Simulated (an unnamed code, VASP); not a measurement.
**One calculation of Si3N4, two programs**

File POSCAR:

```
Si3N4
1.0
    7.6093000000      0.0000000000      0.0000000000
   -3.8046500000      6.5898471050      0.0000000000
    0.0000000000      0.0000000000      2.9079000000
Si N
6 8
Direct
    0.1739076046      0.7677713751      0.2500000000
    0.4061362295      0.1739076046      0.7500000000
    0.2322286249      0.4061362295      0.2500000000
    0.8260923954      0.2322286249      0.7500000000
    0.5938637705      0.8260923954      0.2500000000
    0.7677713751      0.5938637705      0.7500000000
    0.3333333333      0.6666666667      0.2500000000
    0.6666666667      0.3333333333      0.7500000000
    0.3297847812      0.0297818417      0.2500000000
    0.3000029395      0.3297847812      0.7500000000
    0.9702181583      0.3000029395      0.2500000000
    0.6702152188      0.9702181583      0.7500000000
    0.6999970605      0.6702152188      0.2500000000
    0.0297818417      0.6999970605      0.7500000000
```

INCAR.step1

```
PREC     = Accurate       # precision mode
ENCUT    = 520            # plane-wave cutoff, eV
ISMEAR   = -1             # smearing method
SIGMA    = 0.02           # smearing width, eV
LREAL    = False          # projectors in reciprocal space
LASPH    = True           # aspherical terms in the spheres
NELM     = 60             # most SCF steps
NBANDS   = 45             # bands
GGA      = PE             # functional
ALGO     = Normal         # electronic algorithm
EDIFF    = 1E-4           # SCF threshold, eV
LWAVE    = True           # write WAVECAR
LCHARG   = False          # write CHGCAR
```

INCAR.step2

```
PREC     = Accurate       # precision mode
ENCUT    = 520            # plane-wave cutoff, eV
EDIFF    = 1E-8           # SCF threshold, eV
ISMEAR   = -1             # smearing method
SIGMA    = 0.02           # smearing width, eV
LREAL    = False          # projectors in reciprocal space
LASPH    = True           # aspherical terms in the spheres
NELM     = 60             # most SCF steps
ALGO     = Normal         # electronic algorithm
ISIF     = 2              # what is computed and relaxed
LWAVE    = False          # write WAVECAR
LCHARG   = False          # write CHGCAR
METAGGA  = R2SCAN         # meta-GGA
LMIXTAU  = True         
LEFG     = True         
NBANDS   = 45             # bands
ISTART   = 1
```

File KPOINTS:

```
regular mesh
0
Gamma
  4 4 10
```

Input for the unnamed code:

```yaml
crystal:
  lattice:
    - [7.6093, 0.0, 0.0]
    - [-3.80465, 6.589847105, 0.0]
    - [0.0, 0.0, 2.9079]
  atoms:
    - { symbol: Si, position: [0.1739076046, 0.7677713751, 0.25] }
    - { symbol: Si, position: [0.4061362295, 0.1739076046, 0.75] }
    - { symbol: Si, position: [0.2322286249, 0.4061362295, 0.25] }
    - { symbol: Si, position: [0.8260923954, 0.2322286249, 0.75] }
    - { symbol: Si, position: [0.5938637705, 0.8260923954, 0.25] }
    - { symbol: Si, position: [0.7677713751, 0.5938637705, 0.75] }
    - { symbol: "N", position: [0.3333333333, 0.6666666667, 0.25] }
    - { symbol: "N", position: [0.6666666667, 0.3333333333, 0.75] }
    - { symbol: "N", position: [0.3297847812, 0.0297818417, 0.25] }
    - { symbol: "N", position: [0.3000029395, 0.3297847812, 0.75] }
    - { symbol: "N", position: [0.9702181583, 0.3000029395, 0.25] }
    - { symbol: "N", position: [0.6702152188, 0.9702181583, 0.75] }
    - { symbol: "N", position: [0.6999970605, 0.6702152188, 0.25] }
    - { symbol: "N", position: [0.0297818417, 0.6999970605, 0.75] }
kpoints:
  mp_grid: { grid: [4, 4, 10] }
scf:
  occupations: { method: fermi_dirac, width: 0.02 }
hamiltonian:
  xc: r2scan
  pseudopotentials: { kind: paw }
output:
  forces: true
  stress: true
  populations: true
  efg:
    quadrupole_moments_barn: { "N": 0.02044 }
    contact_densities: true
```

Alike in both runs: task electric field gradients; functional r2SCAN; k mesh 4 × 4 × 10; occupations fermi-dirac, width 0.02 eV; no spin polarisation.

|  | VASP | unnamed code |
| --- | --- | --- |
| version | VASP 6.6.1 | unnamed code |
| potentials or method | VASP PAW PBE potentials, release 64 (Si, N) | plane-wave PAW, scalar-relativistic |
| plane-wave cutoff (eV) | 520 | 500 |
| valence electrons in the cell | 64 | 64 |

```csv
,VASP,unnamed code,unnamed code less VASP
gap on the k mesh at the Fermi level (eV),4.98,4.99,+0.007
pressure (GPa),-0.8,-0.6,+0.17
"traceless stress, the component that is largest in VASP (GPa)",-0.18,-0.14,+0.039
rms of the force components (eV/Å),0.023,0.023,-0.0001
size of Vzz on the site where it differs most (V/Å²),46.6,49.8,+3.15
```

VASP's potentials were made for PBE, not for r2SCAN. Atom by atom the forces differ by 0.001 eV/Å (rms over components).

How long it took:

- unnamed code: 42 s of wall time on 1 thread of an Intel Xeon Platinum 8375C (Ice Lake), started by `dft run input.yaml --threads 1 --pin off --max-ram 2560MiB --backend cpu --events-out ev --progress --plain --runs-dir out`.

Each time is that of a single run on a shared host, so it is rough. A time includes anything else that the run computed. The unnamed code was a development build.
